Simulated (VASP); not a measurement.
Here is a VASP 6.6.1 calculation.

Contents of INCAR:

```
PREC = Accurate
ENCUT = 500
EDIFF = 1E-7
ISMEAR = 0
SIGMA = 0.1
LREAL = F
LASPH = T
NELM = 120
ALGO = Normal
ISIF = 3
LWAVE = F
LCHARG = F
GGA = PS
IBRION = 2
NSW = 45
EDIFFG = -0.04
ISYM = 0
GGA_COMPAT = F
NELMIN = 4
```

The input KPOINTS:

```
regular mesh
0
Gamma
  3 3 2
```

The input POSCAR:

```
ZrS4
1.0
    5.1299441088      3.7343188868     -0.3266982994
    5.0746561302     -3.6580967543      0.2125154871
    1.2730858838      0.6838717837     -9.4175785799
Zr S
3 12
Direct
    0.0745277601      0.1951527694      0.4207069982
    0.5295351228      0.1666442211      0.6277713885
    0.9953728819      0.7009123784      0.6599149147
    0.7632190483      0.0874191019      0.8212976969
    0.1802369172      0.6318001853      0.8923026564
    0.0390652479      0.1210983675      0.1539076849
    0.7781040131      0.4492993499      0.0870181359
    0.2830177067      0.9310598238      0.5782326989
    0.7523207644      0.4642040402      0.5676611064
    0.8340809951      0.9189882686      0.4515886673
    0.3074629077      0.4441710592      0.4673505196
    0.2857310303      0.2451425434      0.1737136494
    0.9201022640      0.6711094712      0.1102155775
    0.6020509502      0.8469943577      0.8208612616
    0.1332822136      0.3549968402      0.8167512465
```

Potentials or basis: VASP PAW PBE potentials, release 64 (Zr_sv, S).

Launch:

```sh
$ cat potpaw_PBE.64/Zr_sv/POTCAR potpaw_PBE.64/S/POTCAR > POTCAR
$ mpirun -np 1 vasp_std > vasp.out
```

Problem. Estimate the relaxed volume.

Solution. 23.55 Å³/atom.

Problem. Estimate the space group after relaxing (to 0.1 Å).

Solution. P1 (No. 1).

Forces on the atoms (eV/Å):
```
Zr  -0.025 -0.003  0.006
Zr  -0.015 -0.022 -0.006
Zr   0.000  0.023  0.010
S   -0.006 -0.007  0.020
S   -0.017  0.003  0.009
S    0.014  0.008 -0.021
S   -0.005 -0.006 -0.008
S   -0.004  0.002 -0.014
S   -0.003 -0.016 -0.014
S    0.023  0.032  0.006
S    0.030 -0.003  0.005
S    0.021  0.003  0.011
S    0.000 -0.007  0.004
S   -0.007 -0.010 -0.012
S   -0.007  0.002  0.005
```

Caveat: the cell differs from its parent crystal (atoms taken out); the PAW data sets were made with another functional, which shifts forces and pressure a little.

Timing: the PBEsol cell relaxation behind this (15 atoms in its input) took 15 min of wall time on one MPI rank of Intel Xeon 6975P-C (Granite Rapids). The host was shared with other jobs, which can slow a run.
